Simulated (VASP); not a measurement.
ZrO2: single point with LDA

ZrO2:

```
CELL_PARAMETERS angstrom
5.21828 0.00000 0.00000
0.00000 5.01717 0.00000
0.00000 0.00000 5.03863
ATOMIC_POSITIONS crystal
Zr 0.03060 0.73297 0.74839
Zr 0.53060 0.26703 0.74839
Zr 0.96940 0.26703 0.24839
Zr 0.46940 0.73297 0.24839
O 0.23119 0.46260 0.50104
O 0.36607 0.93105 0.60658
O 0.86607 0.06895 0.60658
O 0.73119 0.53740 0.50104
O 0.13393 0.93105 0.10658
O 0.76881 0.53740 0.00104
O 0.63393 0.06895 0.10658
O 0.26881 0.46260 0.00104
```

```
Program                : VASP 6.6.1
Task                   : single point
Functional             : LDA
Potentials or basis    : VASP PAW LDA potentials, release 64 (Zr_sv, O)
Cutoff                 : 600 eV
k mesh                 : 4 × 4 × 4
Occupations            : gaussian, width 0.1 eV
Spin                   : no spin polarisation
Dipole correction      : no
Further INCAR settings : ALGO = Normal; EDIFF = 1e-06; NBANDS = 60
```

```json
{
 "Pressure": "0.3 GPa",
 "Largest force": "0.066 eV/Å",
 "Band gap on the k mesh": "3.89 eV (least direct gap 4.00 eV)"
}
```

Forces on the atoms (eV/Å):
```
Zr   0.011 -0.043 -0.042
Zr   0.011  0.043 -0.042
Zr  -0.011  0.043 -0.042
Zr  -0.011 -0.043 -0.042
O    0.055 -0.026  0.025
O   -0.022 -0.027  0.017
O   -0.022  0.027  0.017
O    0.055  0.026  0.025
O    0.022 -0.027  0.017
O   -0.055  0.026  0.025
O    0.022  0.027  0.017
O   -0.055 -0.026  0.025
```

Stress tensor (GPa, compression positive):
```
0.20 0.00 0.00
0.00 0.65 0.00
0.00 0.00 0.17
```

Levels at points of the mesh, in eV from the valence-band top:
```
           k point  band 46  band 47  band 48  band 49  band 50  band 51
(0.00, 0.00, 0.00)    -0.26    -0.11     0.00     4.42     4.46     4.70
(0.50, 0.00, 0.00)    -0.68    -0.43    -0.43     4.61     4.61     5.00
(0.00, 0.50, 0.00)    -0.39    -0.20    -0.11     3.89     4.33     4.44
(0.50, 0.50, 0.00)    -0.72    -0.47    -0.47     4.22     4.22     4.52
(0.00, 0.00, 0.50)    -0.35    -0.27    -0.27     4.05     4.05     4.62
(0.50, 0.00, 0.50)    -0.70    -0.70    -0.70     4.55     4.55     4.55
(0.00, 0.50, 0.50)    -0.95    -0.39    -0.39     3.99     3.99     4.28
(0.50, 0.50, 0.50)    -0.85    -0.85    -0.85     4.09     4.09     4.09
```

Run time: 5.1 min on 1 thread of Oxide Virtual Turin-like Processor (shared host), peak memory 0.28 GiB.

A k mesh can miss the band edges.
